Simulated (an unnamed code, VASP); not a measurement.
# One calculation of GaN, two programs

```
Ga N
1.0
     0.00000    3.17717    2.72673
     1.61800    0.00000    2.72673
     1.61800    3.17717    0.00000
Ga N
1 1
Cartesian
  1.6180 3.1772 0.0147
  1.6180 3.1772 3.6211
```

Alike in both runs: functional r2SCAN; k mesh 10 × 10 × 10; occupations gaussian, width 0.02 eV; no spin polarisation.

The unnamed code relaxed the structure, and its values are those at the end. VASP's run is a single point on that final structure, the one shown.

|  | VASP | unnamed code |
| --- | --- | --- |
| version | VASP 6.6.1 | unnamed code |
| potentials or method | VASP PAW PBE potentials, release 64 (Ga_d, N), cutoff 520 eV | scalar-relativistic, plane waves, PAW |
| valence electrons in the cell | 18 | 18 |

|  | VASP | unnamed code | unnamed code less VASP |
| --- | --- | --- | --- |
| gap on the k mesh at the Fermi level (eV) | 1.40 | 1.40 | +0.002 |
| least direct gap on the mesh (eV) | 2.08 | 2.09 | +0.015 |
| pressure (GPa) | 1.0 | 0.0 | -0.96 |

VASP's potentials were made for PBE, not for r2SCAN. The functional is the same, so the differences come from potentials, cutoffs and numerics.

Run times:

|  | unnamed code | VASP |
| --- | --- | --- |
| wall time | 30 s | not given |
| run on | 1 thread | 1 core |
| processor | not recorded | AMD EPYC 7R43 (Zen 3) |
| launch command | `dft run input.yaml --threads 1 --pin off --max-ram 1331MiB --backend cpu --events-out ev --progress --plain --runs-dir out` | `mpirun -np 1 vasp_std > vasp.out` |

Each time is that of a single run on a host shared with other jobs, which can slow it. The unnamed code's time covers its whole relaxation, of 3 steps. The unnamed code was a development build.
